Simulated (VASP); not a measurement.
Write the native input for VASP 6.6.1 that does the following.

| Quantity | Value |
| --- | --- |
| Task | single point |
| Functional | PBE0 |
| Potentials or basis | VASP PAW PBE potentials, release 64 (As) |
| Cutoff | 520 eV |
| k mesh | 6 × 6 × 6 |
| Occupations | fermi-dirac, width 0.05 eV |
| Spin | no spin polarisation |
| Dipole correction | no |
| Grid for exact exchange (PRECFOCK) | Normal |
| Further INCAR settings | ALGO = Normal; EDIFF = 1e-07; NBANDS = 12 |
| Share of exact exchange | 0.25 |

As:

```
As
1.0
     1.84240    1.06371    3.44233
    -1.84240    1.06371    3.44233
     0.00000   -2.12742    3.44233
As
2
Direct
  0.22600 0.22600 0.22600
  0.77400 0.77400 0.77400
```

One way to write it, as run:

POSCAR

```
As
1.0
    1.8424025153      1.0637115881      3.4423263150
   -1.8424025153      1.0637115881      3.4423263150
    0.0000000000     -2.1274231763      3.4423263150
As
2
Direct
    0.2260000000      0.2260000000      0.2260000000
    0.7740000000      0.7740000000      0.7740000000
```

INCAR.step1

```
SYSTEM = As
PREC = Accurate ; ENCUT = 520
EDIFF = 1E-5 ; ISMEAR = -1
SIGMA = 0.05 ; LREAL = .FALSE.
LASPH = .TRUE. ; NELM = 100
ALGO = Normal ; ISIF = 2
LWAVE = .TRUE. ; NBANDS = 12
GGA = PE
```

INCAR.step2

```
SYSTEM = As
PREC = Accurate ; ENCUT = 520
EDIFF = 1E-7 ; ISMEAR = -1
SIGMA = 0.05 ; LREAL = .FALSE.
LASPH = .TRUE. ; NELM = 100
ALGO = Normal ; ISIF = 2
LWAVE = .FALSE. ; LCHARG = .TRUE.
GGA = PE ; LHFCALC = .TRUE.
AEXX = 0.25 ; PRECFOCK = Normal
LELF = .TRUE. ; LVHAR = .TRUE.
NBANDS = 12 ; ISTART = 1
```

KPOINTS

```
Automatic mesh
0
G
  6 6 6
  0 0 0
```

Potentials or basis: VASP PAW PBE potentials, release 64 (As).

Command:

```console
$ cat potpaw_PBE.64/As/POTCAR > POTCAR
$ cp INCAR.step1 INCAR
$ mpirun -np 1 vasp_std > vasp.out
$ cp INCAR.step2 INCAR
$ mpirun -np 1 vasp_std > vasp.out
```

It gave:

```json
{"Pressure": "6.3 GPa", "Largest force": "0.467 eV/Å", "Band gap on the k mesh": "zero (bands 5 and 6 overlap by 0.51 eV)"}
```

Caveat: the cell stands under pressure; the PAW data sets were made with another functional, which shifts forces and pressure a little.

Run time: 31 min on 1 thread of Intel(R) Xeon(R) Platinum 8559C (Emerald Rapids), with other jobs on the host, peak memory 0.19 GiB.
